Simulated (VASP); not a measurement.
Runs of VASP 6.6.1 on Co. The structure is that of space group Fd-3m (No. 227), or close to it. The cells are those of the table. This isn't the form of Co at room conditions, which is hcp.

```tsv
task	cell	gap on the mesh (eV)	pressure (GPa)	moment (μB)
electric field gradients	a = 3.518 Å, angles 60.0°, 2 atoms	none	6.3	3.38
electric field gradients	a = 3.567 Å, angles 60.0°, 2 atoms	none	1.5	3.43
single point	a = 3.518 Å, angles 60.0°, 2 atoms	none	6.3	3.38
single point	a = 3.615 Å, angles 60.0°, 2 atoms	none	-2.5	3.46
single point	a = 3.591 Å, angles 60.0°, 2 atoms	none	(a)	3.44
single point	a = 3.567 Å, angles 60.0°, 2 atoms	none	1.5	3.43
```

Alike in all rows: level PBE; potentials or basis VASP PAW PBE potentials, release 64 (Co); spin collinear, ferromagnetic start; k mesh 12 × 12 × 12; cutoff (eV) 520; smearing fermi-dirac 0.05 eV.

**Question.** Estimate the missing entries.

**Answer.** (a) -0.6.

Caveats: the cell stands under pressure (at least some runs).

A gap of «none» marks levels without a gap at the run's occupations.

Run times: 6 timed runs behind this (inputs of 2 atoms) took 40 to 55 s of wall time each (median 48 s), on one MPI rank of Intel Xeon 6975P-C (Granite Rapids). Launch command: `mpirun -np 1 vasp_std > vasp.out`. The hosts were shared, so the times are rough.
